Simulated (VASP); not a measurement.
Set up this calculation in VASP 6.6.1, as the native input.

* Task: single point
* Functional: r2SCAN
* Potentials or basis: VASP PAW PBE potentials, release 64 (Pb_d, V_sv, F)
* Cutoff: 660 eV
* k mesh: 8 × 8 × 7
* Occupations: fermi-dirac, width 0.1 eV
* Spin: no spin polarisation
* Hubbard terms: V d U = 3.77 eV
* Dipole correction: no
* Further INCAR settings: ALGO = Normal; EDIFF = 1e-06; NBANDS = 32

VPbF3:

```
Pb V F
1.0
     3.75728    0.00000    0.00000
     0.00000    3.75728    0.00000
     0.00000    0.00000    5.31823
Pb V F
1 1 3
Direct
  0.00000 0.00000 0.08735
  0.50000 0.50000 0.51962
  0.50000 0.50000 0.14550
  0.50000 0.00000 0.70116
  0.00000 0.50000 0.70116
```

The input as run:

POSCAR

```
VPbF3
1.0
    3.7572796018      0.0000000000      0.0000000000
    0.0000000000      3.7572796018      0.0000000000
    0.0000000000      0.0000000000      5.3182327818
Pb V F
1 1 3
Direct
    0.0000000000      0.0000000000      0.0873547058
    0.5000000000      0.5000000000      0.5196180145
    0.5000000000      0.5000000000      0.1455044535
    0.5000000000      0.0000000000      0.7011614131
    0.0000000000      0.5000000000      0.7011614131
```

INCAR.step1

```
SYSTEM = VPbF3
  ALGO = Normal
  EDIFF = 1E-5
  ENCUT = 660
  GGA = PE
  GGA_COMPAT = .FALSE.
  ISMEAR = -1
  LASPH = .TRUE.
  LCHARG = .FALSE.
  LDAU = .TRUE.
  LDAUJ = 0 0 0
  LDAUL = -1 2 -1
  LDAUTYPE = 2
  LDAUU = 0 3.77 0
  LMAXMIX = 4
  LREAL = .FALSE.
  LWAVE = .TRUE.
  NBANDS = 32
  NELM = 200
  PREC = Accurate
  SIGMA = 0.1
```

INCAR.step2

```
SYSTEM = VPbF3
  ALGO = Normal
  EDIFF = 1E-6
  ENCUT = 660
  GGA_COMPAT = .FALSE.
  ISIF = 2
  ISMEAR = -1
  ISTART = 1
  LASPH = .TRUE.
  LCHARG = .FALSE.
  LDAU = .TRUE.
  LDAUJ = 0 0 0
  LDAUL = -1 2 -1
  LDAUPRINT = 1
  LDAUTYPE = 2
  LDAUU = 0 3.77 0
  LMAXMIX = 4
  LMIXTAU = .TRUE.
  LREAL = .FALSE.
  LWAVE = .FALSE.
  METAGGA = R2SCAN
  NBANDS = 32
  NELM = 200
  PREC = Accurate
  SIGMA = 0.1
```

KPOINTS

```
k-points
0
G
  8 8 7
  0 0 0
```

Potentials or basis: VASP PAW PBE potentials, release 64 (Pb_d, V_sv, F).

Command:

```bash
$ cat potpaw_PBE.64/Pb_d/POTCAR potpaw_PBE.64/V_sv/POTCAR potpaw_PBE.64/F/POTCAR > POTCAR
$ cp INCAR.step1 INCAR
$ mpirun -np 1 vasp_std > vasp.out
$ cp INCAR.step2 INCAR
$ mpirun -np 1 vasp_std > vasp.out
```

It gave:

```json
{
  "Pressure": "-0.4 GPa",
  "Largest force": "0.101 eV/Å",
  "Band gap on the k mesh": "zero (bands 24 and 25 overlap by 1.15 eV)"
}
```

Caveat: the PAW data sets were made with another functional, which shifts forces and pressure a little; spin-orbit coupling is left out, which moves the levels of the heavy elements; the run has no spin polarisation; U without spin polarisation on a metal has little footing.

Run time: 20 min on 1 thread of Oxide Virtual Turin-like Processor, with other jobs on the host, peak memory 0.32 GiB.
